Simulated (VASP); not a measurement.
# Zn2Cl (I4mm) in VASP: single point with PBE

Aim: the single point of Zn2Cl with PBE.

Program: VASP 6.6.1. These are calculated values, not measurements. Logs are shortened: lines on timing, memory, paths and dates and some standing lists are left out, and cuts for length are marked.

**1. The cell of the first run**

The structure is tetragonal, space group I4mm (No. 107). The conventional cell has a = 5.778 Å, b = 5.778 Å, c = 4.840 Å, α = 90.00°, β = 90.00°, γ = 90.00°. Zn (site symmetry 2mm) has 2 Zn at 2.42 Å and 4 Cl at 3.04 to 3.25 Å within 3.3 Å. Cl (site symmetry 4mm) has 8 Zn at 3.04 to 3.25 Å within 4.0 Å.

The cell was generated, and may not be a known phase.

**2. Single point, PBE**

INCAR reads:

```
SYSTEM = Zn2Cl
PREC = Accurate
ENCUT = 500
EDIFF = 1E-6
ISMEAR = 0
SIGMA = 0.2
LREAL = .FALSE.
LASPH = .TRUE.
NELM = 120
ALGO = Normal
ISIF = 2
LWAVE = .FALSE.
LCHARG = .TRUE.
GGA = PE
LELF = .TRUE.
LVHAR = .TRUE.
NBANDS = 22
GGA_COMPAT = .FALSE.
```

KPOINTS reads:

```
Automatic mesh
0
G
  6 6 6
  0 0 0
```

POSCAR reads:

```
Zn2Cl
1.0
   -2.8889901581      2.8889901581      2.4202381211
    2.8889901581     -2.8889901581      2.4202381211
    2.8889901581      2.8889901581     -2.4202381211
Zn Cl
2 1
Direct
    0.1280773381      0.6280773381      0.5000000000
    0.6280773381      0.1280773381      0.5000000000
    0.9350646339      0.9350646339      0.0000000000
```

Potentials or basis: VASP PAW PBE potentials, release 64 (Zn, Cl).

Run with:

```bash
$ cat potpaw_PBE.64/Zn/POTCAR potpaw_PBE.64/Cl/POTCAR > POTCAR
$ mpirun -np 1 vasp_std > vasp.out
```

OUTCAR:

```text
SYSTEM = Zn2Cl
   PREC = Accurate
   ENCUT = 500
   EDIFF = 1E-6
   ISMEAR = 0
   LREAL = .FALSE.
   LASPH = .TRUE.
   NELM = 120
   ISIF = 2
   GGA = PE

 ion  position               nearest neighbor table
   1  0.128  0.628  0.500-   2 2.42   2 2.42
   2  0.628  0.128  0.500-   1 2.42   1 2.42
   3  0.935  0.935  0.000-

  LATTYP: Found a body centered tetragonal cell.
 ALAT       =     5.7779803162
 C/A-ratio  =     0.8377453673

  Lattice vectors:

 A1 = (  -2.8889901581,   2.8889901581,   2.4202381211)
 A2 = (   2.8889901581,  -2.8889901581,   2.4202381211)
 A3 = (   2.8889901581,   2.8889901581,  -2.4202381211)

Analysis of symmetry for initial positions (statically):
=====================================================================
 Subroutine PRICEL returns:
 Original cell was already a primitive cell.

 Routine SETGRP: Setting up the symmetry group for a
 body centered tetragonal supercell.

 Subroutine GETGRP returns: Found  8 space group operations
 (whereof  8 operations were pure point group operations)
 out of a pool of 16 trial point group operations.

The static configuration has the point symmetry C_4v.

Analysis of symmetry for dynamics (positions and initial velocities):
=====================================================================
 Subroutine PRICEL returns:
 Original cell was already a primitive cell.

 Routine SETGRP: Setting up the symmetry group for a
 body centered tetragonal supercell.

 Subroutine GETGRP returns: Found  8 space group operations
 (whereof  8 operations were pure point group operations)
 out of a pool of 16 trial point group operations.

The dynamic configuration has the point symmetry C_4v.

 Subroutine INISYM returns: Found  8 space group operations
 (whereof  8 operations are pure point group operations),
 and found     1 'primitive' translations

----------------------------------------------------------------------------------------

                                     Primitive cell

  volume of cell :      80.7998

  direct lattice vectors                    reciprocal lattice vectors
    -2.888990158  2.888990158  2.420238121     0.000000000  0.173070856  0.206591242
     2.888990158 -2.888990158  2.420238121     0.173070856  0.000000000  0.206591242
[... 83 lines left out ...]
   LSORBIT =      F    spin-orbit coupling
   LASPH  =      T    aspherical Exc in radial PAW
   ENCUT  =  500.0 eV  36.75 Ry    6.06 a.u.   8.66  8.66  8.66*2*pi/ulx,y,z
   NELM   =    120;   NELMIN=  2; NELMDL= -5     # of ELM steps
   EDIFF  = 0.1E-05   stopping-criterion for ELM
   LREAL  =      F    real-space projection
   EDIFFG = 0.1E-04   stopping-criterion for IOM
   NSW    =      0    number of steps for IOM
   IBRION =     -1    ionic relax: 0-MD 1-quasi-New 2-CG
   NFREE  =      0    steps in history (QN), initial steepest desc. (CG)
   ISIF   =      2    stress and relaxation
   ISYM   =      2    0-nonsym 1-usesym 2-fastsym
   POTIM  = 0.5000    time-step for ionic-motion
   TEBEG  =    0.0;   TEEND  =   0.0 temperature during run
   PSTRESS=    0.0 pullay stress
   NELECT =      31.0000    total number of electrons
   NUPDOWN=      -1.0000    fix difference up-down
   EMIN   =  10.00;   EMAX   =-10.00  energy-range for DOS
   EFERMI =   0.00;   METHOD = LEGACY
   ISMEAR =     0;   SIGMA  =   0.20  broadening in eV -4-tet -1-fermi 0-gaus
   EFERMI_NEDOS =   21; number of points for ismear=-14 and -15
   IALGO  =     38    algorithm
   IMIX   =      4    mixing-type and parameters
     AMIX     =   0.40;   BMIX     =  1.00
     AMIX_MAG =   1.60;   BMIX_MAG =  1.00
  volume/ion in A,a.u.               =      26.93       181.75
  Fermi-wavevector in a.u.,A,eV,Ry     =   1.189575  2.247972 19.253465  1.415090
  Thomas-Fermi vector in A             =   2.325680
   LORBIT       =      0    0 simple, 1 ext, 2 COOP (PROOUT), +10 PAW based schemes
   GGA     = PE    functional components
   LHFCALC =     F    Hartree Fock is set to
   AEXX    =    0.0000 exact exchange contribution
   IVDW    =     0    specifies the selected vdW correction
   LEPSILON=     F    determine dielectric tensor
   LRPA    =     F    only Hartree local field effects (RPA)
 non-spin polarized calculation
 Gauss-broadening in eV      SIGMA  =   0.20
  energy-cutoff  :      500.00
  volume of cell :       80.80
 maximum number of plane-waves:      2073
 NGX is ok and might be reduce to    36

 number of electron      30.9999980 magnetization

 Free energy of the ion-electron system (eV)
  ---------------------------------------------------
  ext. energy  EPLUGINS =         0.00000000
  ---------------------------------------------------
  free energy    TOTEN  =        -4.27953943 eV

  energy without entropy =       -4.27365959  energy(sigma->0) =       -4.27659951

 E-fermi :   0.2354     XC(G=0):  -8.3005

 val. band max:        0.0155374519   @ k =   0.5000   0.1667   0.0000
 cond. band min:       0.4028840016   @ k =  -0.3333   0.5000   0.3333
 fundamental gap:      0.3873465497
 Fermi energy:         0.2354060896

 k-point     1 :       0.0000    0.0000    0.0000
  band No.  band energies     occupation
      1     -14.3997      2.00000
      2      -7.3679      2.00000
      3      -6.7666      2.00000
      4      -6.7666      2.00000
      5      -6.3952      2.00000
      6      -6.3225      2.00000
[... 589 lines left out ...]
     21       8.7452      0.00000
     22       9.0382      0.00000

 [... further k-points ...]

------------------------ aborting loop because EDIFF is reached ----------------------------------------

  FORCE on cell =-STRESS in cart. coord.  units (eV):
  Direction    XX          YY          ZZ          XY          YZ          ZX
  --------------------------------------------------------------------------------------
  -------------------------------------------------------------------------------------
  Total        0.1109630      0.1109630      0.2309232      0.0000000      0.0000000      0.0000000
  in kB        2.2002840      2.2002840      4.5789707      0.0000000      0.0000000      0.0000000
  external PRESSURE =       2.9931796 kB  Pullay stress =       0.0000000 kB

 VOLUME and BASIS-vectors are now :
 -----------------------------------------------------------------------------
  energy-cutoff  :      500.00
  volume of cell :       80.80
      direct lattice vectors                 reciprocal lattice vectors
    -2.888990158  2.888990158  2.420238121     0.000000000  0.173070856  0.206591242
     2.888990158 -2.888990158  2.420238121     0.173070856  0.000000000  0.206591242
     2.888990158  2.888990158 -2.420238121     0.173070856  0.173070856  0.000000000

 POSITION                                       TOTAL-FORCE (eV/Angst)
 -----------------------------------------------------------------------------------
      2.88899      0.00000      0.61996         0.000000      0.000000     -0.005734
      0.00000      2.88899      0.61996        -0.000000     -0.000000     -0.005734
      0.00000      0.00000      4.52616        -0.000000     -0.000000      0.011468
 -----------------------------------------------------------------------------------
    total drift:                               -0.000006     -0.000006     -0.001055

  FREE ENERGIE OF THE ION-ELECTRON SYSTEM (eV)
  ---------------------------------------------------
  free  energy   TOTEN  =        -4.2795394263 eV

  energy  without entropy=       -4.2736595860  energy(sigma->0) =       -4.27659951
```

stdout:

```text
POSCAR found type information on POSCAR ZnCl
 POSCAR found :  2 types and       3 ions
 scaLAPACK will be used
 LDA part: xc-table for (Slater+PW92), standard interpolation
 POSCAR, INCAR and KPOINTS ok, starting setup
 FFT: planning ... GRIDC
 FFT: planning ... GRID_SOFT
 FFT: planning ... GRID
 WAVECAR not read
 entering main loop
```

It took 62 s on 1 thread of Intel Xeon (Emerald Rapids), shared host; peak memory 0.22 GiB.

Results:

- Free energy: -4.2795 eV
- Pressure: 0.3 GPa
- Largest force: 0.011 eV/Å
- Band gap on the k mesh: zero (an odd number of electrons rules out a gap without spin polarisation)

Forces in eV/Å, atoms in the order of the input:
```
Zn   0.000  0.000 -0.006
Zn   0.000  0.000 -0.006
Cl   0.000  0.000  0.011
```

Levels at points of the mesh, in eV from the Fermi level:
```tsv
k point	band 11	band 12	band 13	band 14	band 15	band 16	band 17	band 18	band 19	band 20
(0.00, 0.00, 0.00)	-5.97	-4.30	-2.94	-2.94	-2.43	1.72	3.93	4.85	4.85	5.79
(0.50, 0.00, 0.00)	-6.49	-4.64	-3.13	-2.77	-2.70	-0.34	3.19	4.34	4.56	6.34
(0.50, 0.50, 0.00)	-6.00	-5.35	-2.87	-2.70	-0.66	0.94	1.81	2.87	3.97	6.71
(0.50, 0.50, 0.50)	-6.07	-3.72	-3.72	-3.49	-2.93	0.87	3.28	3.55	3.55	7.13
```

The gap in the log of VASP goes by the Fermi energy; the results here count the filled bands.